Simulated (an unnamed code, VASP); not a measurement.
# Al9H in VASP and in the unnamed code

```xyz
20
Lattice="5.7086 0.0000 0.0000 -1.4272 9.7033 0.0000 0.0000 0.0000 22.7903" Properties=species:S:1:pos:R:3 pbc="T T T"
Al    1.4272    0.6297    4.0000
Al    4.2815    0.6297    4.0000
Al    1.4272    3.3179    4.9960
Al    4.2815    3.3179    4.9960
Al    0.0000    5.7962    5.1952
Al    2.8543    5.7962    5.1952
Al    1.4272    8.2746    5.3944
Al    4.2815    8.2746    5.3944
Al    0.0003    1.2395    6.4001
Al    2.8546    1.2395    6.4001
Al   -0.0073    3.9228    7.5233
Al    2.8471    3.9228    7.5233
Al    1.4243    6.4014    7.6799
Al    4.2786    6.4014    7.6799
Al   -0.0084    8.8410    7.8611
Al    2.8460    8.8410    7.8611
Al    1.4323    1.7608    8.7903
Al    4.2866    1.7608    8.7903
H     3.0176    3.0152   10.2003
H     2.6923    5.2264   10.2003
```

Alike in both runs: task single point; functional PBE; k mesh 5 × 3 × 1; occupations gaussian, width 0.1 eV; no spin polarisation.

|  | VASP | unnamed code |
| --- | --- | --- |
| version | VASP 6.6.1 | unnamed code |
| potentials or method | VASP PAW PBE potentials, release 64 (Al, H) | scalar-relativistic, plane waves, PAW |
| plane-wave cutoff (eV) | 520 | 420 |
| valence electrons in the cell | 56 | 56 |

|  | VASP | unnamed code | unnamed code less VASP |
| --- | --- | --- | --- |
| gap on the k mesh at the Fermi level (eV) | none | none | - |
| rms of the force components (eV/Å) | 0.242 | 0.242 | +0.0001 |

Atom by atom the forces differ by 0.001 eV/Å (rms over components). A gap of «none» marks a metal or a gap that the smearing closes.

Run times:

|  | VASP | unnamed code |
| --- | --- | --- |
| wall time | not given | 13 s |
| run on | 1 core | 1 thread |
| processor | Intel Xeon 8259CL | AMD EPYC 9R45 (Zen 5) |
| launch command | `mpirun -np 1 vasp_std > vasp.out` | `dft run input.yaml --threads 1 --pin off --max-ram 3072MiB --backend cpu --events-out ev --progress --plain --runs-dir out` |

Each run was timed once on a shared host, so it is rough. A run may also have computed things that aren't shown. The unnamed code was a development build. These times show the scale of the cost.
